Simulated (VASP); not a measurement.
# ZnSe (R3m) in VASP: further runs, part 2 of 2

VASP 6.6.1.

## (3) Single point, LDA, non-collinear spin, zero start, spin-orbit coupling (atom 1 moved by [-0.01, -0.01, -0.01] A)

Input file INCAR:

```
PREC     = Accurate       # precision mode
ENCUT    = 500            # plane-wave cutoff, eV
EDIFF    = 1E-6           # SCF threshold, eV
ISMEAR   = 0              # smearing method
SIGMA    = 0.01           # smearing width, eV
LREAL    = False          # projectors in reciprocal space
LASPH    = True           # aspherical terms in the spheres
NELM     = 200            # most SCF steps
ALGO     = Normal         # electronic algorithm
ISIF     = 2              # what is computed and relaxed
LWAVE    = False          # write WAVECAR
LCHARG   = False          # write CHGCAR
LNONCOLLINEAR= True           # non-collinear magnetism
MAGMOM   = 0 0 0 0 0 0    # initial moments
LORBIT   = 11             # projections on sites
LSORBIT  = True           # spin-orbit coupling
GGA_COMPAT= False        
LORBMOM  = True         
GGA      = CA             # functional
NBANDS   = 30             # bands
```

Input file KPOINTS:

```
regular mesh
0
Gamma
  8 8 8
```

Input file POSCAR:

```
ZnSe
1.0
    0.0000000000      2.7837585820      2.7837585820
    2.7837585820      0.0000000000      2.7837585820
    2.7837585820      2.7837585820      0.0000000000
Zn Se
1 1
Direct
   -0.0017961328     -0.0017961328     -0.0017961328
    0.7500000000      0.7500000000      0.7500000000
```

Potentials or basis: VASP PAW LDA potentials, release 64 (Zn, Se).

Command:

```bash
cat potpaw_LDA.64/Zn/POTCAR potpaw_LDA.64/Se/POTCAR > POTCAR
mpirun -np 1 vasp_ncl > vasp.out
```

OUTCAR:

```text
PREC = Accurate
   ENCUT = 500
   EDIFF = 1E-6
   ISMEAR = 0
   LREAL = False
   LASPH = True
   NELM = 200
   ISIF = 2
   LNONCOLLINEAR = True
   LORBIT = 11
   LSORBIT = True
   GGA = CA

 ion  position               nearest neighbor table
   1  0.998  0.998  0.998-   2 2.39   2 2.42   2 2.42   2 2.42
   2  0.750  0.750  0.750-   1 2.39   1 2.42   1 2.42   1 2.42

  LATTYP: Found a face centered cubic cell.
 ALAT       =     5.5675171640

  Lattice vectors:

 A1 = (   0.0000000000,   2.7837585820,   2.7837585820)
 A2 = (   2.7837585820,   0.0000000000,   2.7837585820)
 A3 = (   2.7837585820,   2.7837585820,   0.0000000000)

Analysis of symmetry for initial positions (statically):
=====================================================================
 Subroutine PRICEL returns:
 Original cell was already a primitive cell.

 Routine SETGRP: Setting up the symmetry group for a
 face centered cubic supercell.

 Subroutine GETGRP returns: Found  6 space group operations
 (whereof  6 operations were pure point group operations)
 out of a pool of 48 trial point group operations.

The static configuration has the point symmetry C_3v.

Analysis of symmetry for dynamics (positions and initial velocities):
=====================================================================
 Subroutine PRICEL returns:
 Original cell was already a primitive cell.

 Routine SETGRP: Setting up the symmetry group for a
 face centered cubic supercell.

 Subroutine GETGRP returns: Found  6 space group operations
 (whereof  6 operations were pure point group operations)
 out of a pool of 48 trial point group operations.

The dynamic configuration has the point symmetry C_3v.

Analysis of structural, dynamic, and magnetic symmetry:
=====================================================================
 Subroutine PRICEL returns:
 Original cell was already a primitive cell.

 Routine SETGRP: Setting up the symmetry group for a
[... 1001 lines left out ...]

 # of ion     p       d       tot
 ----------------------------------------
  1         0.000   0.000   0.000
  2        -0.000   0.000  -0.000
 ----------------------------------------
            0.000   0.000   0.000

 orbital moment (z)

 # of ion     p       d       tot
 ----------------------------------------
  1         0.000   0.000   0.000
  2         0.000  -0.000  -0.000
 ----------------------------------------
            0.000   0.000   0.000

 Spin-Orbit-Coupling matrix elements

 Ion:    1  E_soc:     -0.0092108
 l=   1
     0.0000000    -0.0005487    -0.0005487
    -0.0005487     0.0000000    -0.0005487
    -0.0005487    -0.0005487     0.0000000
 l=   2
     0.0000000    -0.0001995     0.0000000    -0.0001995    -0.0007869
    -0.0001995     0.0000000    -0.0005902    -0.0001995    -0.0001967
     0.0000000    -0.0005902     0.0000000    -0.0005902     0.0000000
    -0.0001995    -0.0001995    -0.0005902     0.0000000    -0.0001967
    -0.0007869    -0.0001967     0.0000000    -0.0001967     0.0000000
 l=   3
     0.0000000     0.0000000     0.0000000     0.0000000     0.0000000     0.0000000     0.0000000
     0.0000000     0.0000000     0.0000000     0.0000000     0.0000000     0.0000000     0.0000000
     0.0000000     0.0000000     0.0000000     0.0000000     0.0000000     0.0000000     0.0000000
     0.0000000     0.0000000     0.0000000     0.0000000     0.0000000     0.0000000     0.0000000
     0.0000000     0.0000000     0.0000000     0.0000000     0.0000000     0.0000000     0.0000000
     0.0000000     0.0000000     0.0000000     0.0000000     0.0000000     0.0000000     0.0000000
     0.0000000     0.0000000     0.0000000     0.0000000     0.0000000     0.0000000     0.0000000

 Ion:    2  E_soc:     -0.0385876
 l=   1
     0.0000000    -0.0064220    -0.0064220
    -0.0064220     0.0000000    -0.0064220
    -0.0064220    -0.0064220     0.0000000
 l=   2
     0.0000000    -0.0000043     0.0000000    -0.0000043    -0.0000049
    -0.0000043     0.0000000    -0.0000037    -0.0000043    -0.0000012
     0.0000000    -0.0000037     0.0000000    -0.0000037     0.0000000
    -0.0000043    -0.0000043    -0.0000037     0.0000000    -0.0000012
    -0.0000049    -0.0000012     0.0000000    -0.0000012     0.0000000
 l=   3
     0.0000000     0.0000000     0.0000000     0.0000000     0.0000000     0.0000000     0.0000000
     0.0000000     0.0000000     0.0000000     0.0000000     0.0000000     0.0000000     0.0000000
     0.0000000     0.0000000     0.0000000     0.0000000     0.0000000     0.0000000     0.0000000
     0.0000000     0.0000000     0.0000000     0.0000000     0.0000000     0.0000000     0.0000000
     0.0000000     0.0000000     0.0000000     0.0000000     0.0000000     0.0000000     0.0000000
     0.0000000     0.0000000     0.0000000     0.0000000     0.0000000     0.0000000     0.0000000
     0.0000000     0.0000000     0.0000000     0.0000000     0.0000000     0.0000000     0.0000000

 total charge

# of ion       s       p       d       tot
------------------------------------------
    1        0.559   0.498   9.789  10.846
    2        1.440   2.443   0.035   3.918
--------------------------------------------------
tot          1.999   2.941   9.824  14.764

 magnetization (x)

# of ion       s       p       d       tot
------------------------------------------
    1        0.000   0.000   0.000   0.000
    2       -0.000   0.000   0.000  -0.000
--------------------------------------------------
tot         -0.000   0.000   0.000   0.000

 magnetization (y)

# of ion       s       p       d       tot
------------------------------------------
    1        0.000   0.000   0.000   0.000
    2       -0.000   0.000   0.000  -0.000
--------------------------------------------------
tot          0.000   0.000   0.000   0.000

 magnetization (z)

# of ion       s       p       d       tot
------------------------------------------
    1        0.000   0.000   0.000   0.000
    2       -0.000   0.000   0.000  -0.000
--------------------------------------------------
tot         -0.000   0.000   0.000   0.000
```

Wall time 8.7 min (1 thread of Oxide Virtual Turin-like, shared host); peak memory 0.33 GiB.

Results:

```
Free energy                                           : -7.3945 eV
Pressure                                              : 0.4 GPa
Largest force                                         : 0.114 eV/Å
Net moment                                            : 0.00 μB per cell
Valence electrons inside the program's atomic spheres : Zn 10.85; Se 3.92
```

Forces on the atoms (eV/Å):
```
Zn   0.066  0.066  0.066
Se  -0.066 -0.066 -0.066
```

Stress tensor (GPa, compression positive):
```
0.41 0.25 0.25
0.25 0.41 0.25
0.25 0.25 0.41
```

Moments on the atoms (μB; x, y, z):
```
Zn  0.00 0.00 0.00
Se  0.00 0.00 0.00
```

Caveat: the cell differs from its parent crystal (atom 1 moved by [-0.01, -0.01, -0.01] A).

## (4) Single point, LDA, non-collinear spin, zero start, spin-orbit coupling (equal xy, yz and zx engineering shears of -0.5 %)

Input file INCAR:

```
SYSTEM = ZnSe
ALGO     = Normal         ! electronic algorithm
EDIFF    = 1E-6           ! SCF threshold, eV
ENCUT    = 500            ! plane-wave cutoff, eV
GGA      = CA             ! functional
GGA_COMPAT= .False.      
ISIF     = 2              ! what is computed and relaxed
ISMEAR   = 0              ! smearing method
LASPH    = .True.         ! aspherical terms in the spheres
LCHARG   = .False.        ! write CHGCAR
LNONCOLLINEAR= .True.         ! non-collinear magnetism
LORBIT   = 11             ! projections on sites
LORBMOM  = .True.       
LREAL    = .False.        ! projectors in reciprocal space
LSORBIT  = .True.         ! spin-orbit coupling
LWAVE    = .False.        ! write WAVECAR
MAGMOM   = 0 0 0 0 0 0    ! initial moments
NBANDS   = 30             ! bands
NELM     = 200            ! most SCF steps
PREC     = Accurate       ! precision mode
SIGMA    = 0.01           ! smearing width, eV
```

Input file KPOINTS:

```
k-points
0
Gamma
  8 8 8
  0 0 0
```

Input file POSCAR:

```
ZnSe
1.0
   -0.0139187929      2.7767991856      2.7767991856
    2.7767991856     -0.0139187929      2.7767991856
    2.7767991856      2.7767991856     -0.0139187929
Zn Se
1 1
Direct
    0.0004535108      0.0004535108      0.0004535108
    0.7495464892      0.7495464892      0.7495464892
```

Command:

```bash
cat potpaw_LDA.64/Zn/POTCAR potpaw_LDA.64/Se/POTCAR > POTCAR
mpirun -np 1 vasp_ncl > vasp.out
```

It took 8.6 min on 1 thread of Oxide Virtual Turin-like, shared host; peak memory 0.33 GiB.

Results (log left out):

* Free energy: -7.3950 eV
* Pressure: 0.4 GPa
* Net moment: 0.00 μB per cell
* Valence electrons inside the program's atomic spheres: Zn 10.85; Se 3.92

Stress tensor (GPa, compression positive):
```
0.40 0.22 0.22
0.22 0.40 0.22
0.22 0.22 0.40
```

Moments on the atoms (μB; x, y, z):
```
Zn  0.00 0.00 0.00
Se  0.00 0.00 0.00
```

Caveat: the cell differs from its parent crystal (equal xy, yz and zx engineering shears of -0.5 %).

## (5) Overview

| cell | pressure (GPa) | moment (μB) | largest force (eV/Å) |
| --- | --- | --- | --- |
| a = 3.937 Å, angles 60.0°, 2 atoms, atomic positions A | 0.4 | 0.00 | 0.11 |
| a = 3.937 Å, angles 60.0°, 2 atoms, atomic positions B | 0.4 | 0.00 | 0.11 |
| a = 3.927 Å, angles 60.3°, 2 atoms, atomic positions C | 0.4 | 0.00 | - |

Alike in all rows: task single point; level LDA; potentials or basis VASP PAW LDA potentials, release 64 (Zn, Se); spin non-collinear, zero start, SOC; k mesh 8 × 8 × 8; cutoff (eV) 500; smearing gaussian 0.01 eV.

Total energies depend on the potentials used, so only differences within one code and one set of settings carry meaning.
